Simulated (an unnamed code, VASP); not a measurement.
**Two plane-wave programs on WS**

The input INCAR:

```
SYSTEM = WS
PREC = Accurate ; ENCUT = 520
EDIFF = 1E-7 ; ISMEAR = 0
SIGMA = 0.05 ; LREAL = .False.
LASPH = .True. ; NELM = 100
ALGO = Normal ; ISIF = 2
LWAVE = .False. ; LCHARG = .False.
LDIPOL = .True. ; IDIPOL = 3
DIPOL = 0.5 0.5 0.500 ; GGA = PE
IBRION = 2 ; NSW = 80
EDIFFG = -0.02
```

File KPOINTS:

```
Automatic mesh
0
Gamma
  9 9 1
  0 0 0
```

Contents of POSCAR:

```
WS
1.0
    3.1885197112      0.0000000000      0.0000000000
   -1.5942598556      2.7613390704      0.0000000000
    0.0000000000      0.0000000000     31.9506691894
W S
2 2
Direct
    0.3333333333      0.6666666667      0.2347368675
    0.3333333333      0.6666666667      0.7652631325
    0.6666666667      0.3333333333      0.2839041026
    0.6666666667      0.3333333333      0.7160958974
```

Input for the unnamed code:

```yaml
crystal:
  lattice:
    - [3.1885197112, 0.0, 0.0]
    - [-1.5942598556, 2.7613390704, 0.0]
    - [0.0, 0.0, 31.9506691894]
  atoms:
    - { symbol: W, position: [0.3333333333, 0.6666666667, 0.2347368675] }
    - { symbol: S, position: [0.6666666667, 0.3333333333, 0.2839041026] }
    - { symbol: S, position: [0.6666666667, 0.3333333333, 0.7160958974] }
    - { symbol: W, position: [0.3333333333, 0.6666666667, 0.7652631325] }
basis:
  ecutwfc: 420
kpoints:
  mp_grid: { grid: [9, 9, 1] }
hamiltonian:
  xc: pbe
scf:
  occupations: { method: gaussian, width: 0.05 }
output:
  forces: true
  eigenvalues: true
  write_density: true
  write_potential: true
  elf: true
  volumetric_format: npy
relax:
  adjacent_minimum: "off"
  f_tol: 0.02
  max_steps: 60
efield:
  axis: 3
  dipole_correction: true
  ramp_width: 0.04
```

Alike in both runs: task relaxation of the atoms; functional PBE; k mesh 9 × 9 × 1; occupations gaussian, width 0.05 eV; no spin polarisation.

```csv
,VASP,unnamed code
version,VASP 6.6.1,unnamed code
potentials or method,"VASP PAW PBE potentials, release 64 (W_sv, S), cutoff 520 eV","scalar-relativistic, plane waves, PAW"
valence electrons in the cell,40,40
```

|  | VASP | unnamed code | unnamed code less VASP |
| --- | --- | --- | --- |
| gap on the k mesh at the Fermi level, each at its own relaxed structure (eV) | 0.41 | 0.41 | -0.001 |

The unnamed code's warnings: xc potential rough in thin density.

Neither program's run includes spin-orbit coupling.

Run times:

|  | unnamed code | VASP |
| --- | --- | --- |
| wall time | 12 s | not given |
| run on | 1 thread | 1 core |
| processor | AMD EPYC 9R45 (Zen 5) | Intel Xeon Platinum 8488C (Sapphire Rapids) |
| launch command | `dft run input.yaml --threads 1 --pin off --max-ram 2560MiB --backend cpu --events-out ev --progress --plain --runs-dir out` | `mpirun -np 1 vasp_std > vasp.out` |

Each run was timed once on a host shared with other jobs, which can slow it. The unnamed code's time covers its whole relaxation, of 4 steps. The unnamed code was a development build.
